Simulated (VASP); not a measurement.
The system is Si6Ru.

```xyz
7
Lattice="0.0000 3.7969 3.7969 3.7969 0.0000 3.7969 3.7969 3.7969 0.0000" Properties=species:S:1:pos:R:3 pbc="T T T"
Si    1.8985    1.8985    3.7969
Si    1.8985    3.7969    1.8985
Si    1.8985    1.8985    0.0000
Si    1.8985    0.0000    1.8985
Si    3.7969    1.8985    1.8985
Si    0.0000    1.8985    1.8985
Ru    0.0000    0.0000    0.0000
```

The cell was generated, and may not be a known phase.

```yaml
Program: VASP 6.6.1
Task: relaxation of cell and atoms
Functional: PBE
Potentials_or_basis: VASP PAW PBE potentials, release 64 (Si, Ru_pv)
Cutoff: 500 eV
k_mesh: 4 × 4 × 4
Occupations: gaussian, width 0.2 eV
Spin: no spin polarisation
```

At the start: pressure -5.2 GPa; volume 15.64 Å³/atom.

**Question.** How do energy, volume and symmetry change on relaxing?

**Answer.** Over 3 steps the energy falls by 14.0 meV/atom and the volume is 14.81 Å³/atom (-5.3 %); space group Fm-3m (No. 225, to 0.1 Å) before and after.

The path:
```tsv
step	energy change (eV)	largest force (eV/Å)	pressure (GPa)	volume (Å³)
1	0.0000	0.0000	-5.19	109.48
2	-0.0843	0.0000	2.25	101.64
3	-0.0983	0.0000	0.00	103.69
```

Final structure:
```cif
data_structure
_symmetry_space_group_name_H-M 'P 1'
_symmetry_Int_Tables_number 1
_cell_length_a 5.2733
_cell_length_b 5.2733
_cell_length_c 5.2733
_cell_angle_alpha 60.000
_cell_angle_beta 60.000
_cell_angle_gamma 60.000
_cell_volume 103.69
loop_
_atom_site_label
_atom_site_type_symbol
_atom_site_fract_x
_atom_site_fract_y
_atom_site_fract_z
_atom_site_occupancy
Si1 Si 0.50000 0.50000 0.00000 1
Si2 Si 0.50000 0.00000 0.50000 1
Si3 Si 0.00000 0.00000 0.50000 1
Si4 Si 0.00000 0.50000 0.00000 1
Si5 Si 0.00000 0.50000 0.50000 1
Si6 Si 0.50000 0.00000 0.00000 1
Ru1 Ru 0.00000 0.00000 0.00000 1
```

The PBE cell relaxation behind this (7 atoms in its input) took 1.8 min (wall time) on one MPI rank of Intel Xeon (Emerald Rapids). Launch command: `mpirun -np 1 vasp_std > vasp.out`. The host was shared with other jobs.
